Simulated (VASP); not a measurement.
Input of a VASP 6.6.1 run:

Contents of POSCAR:

```
LiF
1.0
    2.5595330000      0.0000000000      0.0000000000
    0.0000000000      2.5595330000      0.0000000000
    0.0000000000      0.0000000000      2.5595330000
Li F
1 1
Direct
    0.0000000000      0.0000000000      0.0000000000
    0.5000000000      0.5000000000      0.5879066611
```

INCAR.step1

```
SYSTEM = LiF
ALGO     = Normal         ! electronic algorithm
EDIFF    = 1E-5           ! SCF threshold, eV
ENCUT    = 1490           ! plane-wave cutoff, eV
GGA      = PE             ! functional
GGA_COMPAT= .False.      
ISMEAR   = 0              ! smearing method
LASPH    = .True.         ! aspherical terms in the spheres
LCHARG   = .False.        ! write CHGCAR
LREAL    = .False.        ! projectors in reciprocal space
LWAVE    = .True.         ! write WAVECAR
NBANDS   = 12             ! bands
NELM     = 120            ! most SCF steps
PREC     = Accurate       ! precision mode
SIGMA    = 0.05           ! smearing width, eV
```

Contents of INCAR.step2:

```
SYSTEM = LiF
ALGO     = Normal         ! electronic algorithm
EDIFF    = 1E-6           ! SCF threshold, eV
ENCUT    = 1490           ! plane-wave cutoff, eV
GGA_COMPAT= .False.      
ISIF     = 2              ! what is computed and relaxed
ISMEAR   = 0              ! smearing method
ISTART   = 1            
LASPH    = .True.         ! aspherical terms in the spheres
LCHARG   = .False.        ! write CHGCAR
LMIXTAU  = .True.       
LREAL    = .False.        ! projectors in reciprocal space
LWAVE    = .False.        ! write WAVECAR
METAGGA  = R2SCAN         ! meta-GGA
NBANDS   = 12             ! bands
NELM     = 120            ! most SCF steps
PREC     = Accurate       ! precision mode
SIGMA    = 0.05           ! smearing width, eV
```

Contents of KPOINTS:

```
k-points
0
Gamma
  10 10 10
  0 0 0
```

Potentials or basis: VASP PAW PBE potentials, release 64 (Li_sv, F_h).

Run with:

```bash
$ cat potpaw_PBE.64/Li_sv/POTCAR potpaw_PBE.64/F_h/POTCAR > POTCAR
$ cp INCAR.step1 INCAR
$ mpirun -np 1 vasp_std > vasp.out
$ cp INCAR.step2 INCAR
$ mpirun -np 1 vasp_std > vasp.out
```

(1) What does it give for the pressure?

(2) Estimate the band gap on the k mesh.

(3) Estimate the largest force.

Answers

(1) -3.4 GPa.

(2) 8.57 eV (least direct gap 9.21 eV).

(3) 0.096 eV/Å.

Caveat: the cell differs from its parent crystal (all F atoms moved +0.225 Å, as atom 2 along Cartesian [0 0 1]); the cell stands under tension; the PAW data sets were made with another functional, which shifts forces and pressure a little.

Run time: the r2SCAN single point behind this (2 atoms in its input) needed 2.5 min on one MPI rank of Intel Xeon Platinum 8488C (Sapphire Rapids). The host was shared with other jobs.
